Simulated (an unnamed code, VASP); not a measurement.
# Two plane-wave programs on GaO

```xyz
8
Lattice="3.0608 0.0000 0.0000 -1.5304 2.6507 0.0000 0.0000 0.0000 13.3692" Properties=species:S:1:pos:R:3 pbc="T T T"
Ga    0.0000    1.7672    5.4479
Ga    0.0000    1.7672    7.9213
Ga    0.0000    0.0000    1.2368
Ga    0.0000    0.0000   12.1324
O     1.5304    0.8836    1.9645
O     1.5304    0.8836   11.4047
O     0.0000    0.0000    4.7188
O     0.0000    0.0000    8.6504
```

Alike in both runs: task relaxation of cell and atoms; functional PBEsol; k mesh 12 × 12 × 2; occupations gaussian, width 0.02 eV; no spin polarisation.

|  | VASP | unnamed code |
| --- | --- | --- |
| version | VASP 6.6.1 | unnamed code |
| potentials or method | VASP PAW PBE potentials, release 64 (Ga_d, O) | scalar-relativistic, plane waves, PAW |
| plane-wave cutoff (eV) | 600 | 420 |
| valence electrons in the cell | 76 | 76 |

|  | VASP | unnamed code | unnamed code less VASP |
| --- | --- | --- | --- |
| gap on the k mesh at the Fermi level, each at its own relaxed structure (eV) | 1.20 | 1.27 | +0.067 |
| relaxed volume (Å³/atom) | 13.44 | 13.59 | +0.154 |
| relaxed length of the cell vector where the two differ most in proportion (Å) | 13.232 | 13.413 | +0.1803 |

VASP's potentials were made for PBE, not for PBEsol.

How long it took:

- unnamed code: 22 s of wall time on 4 threads of an Arm Neoverse V2, started by `dft run input.yaml --threads 4 --pin off --max-ram 12288MiB --backend cpu --events-out ev --progress --plain --runs-dir out`.

Each run was timed once on a shared host, so it is rough. The unnamed code's time covers its whole relaxation, of 5 steps. The unnamed code was a development build.
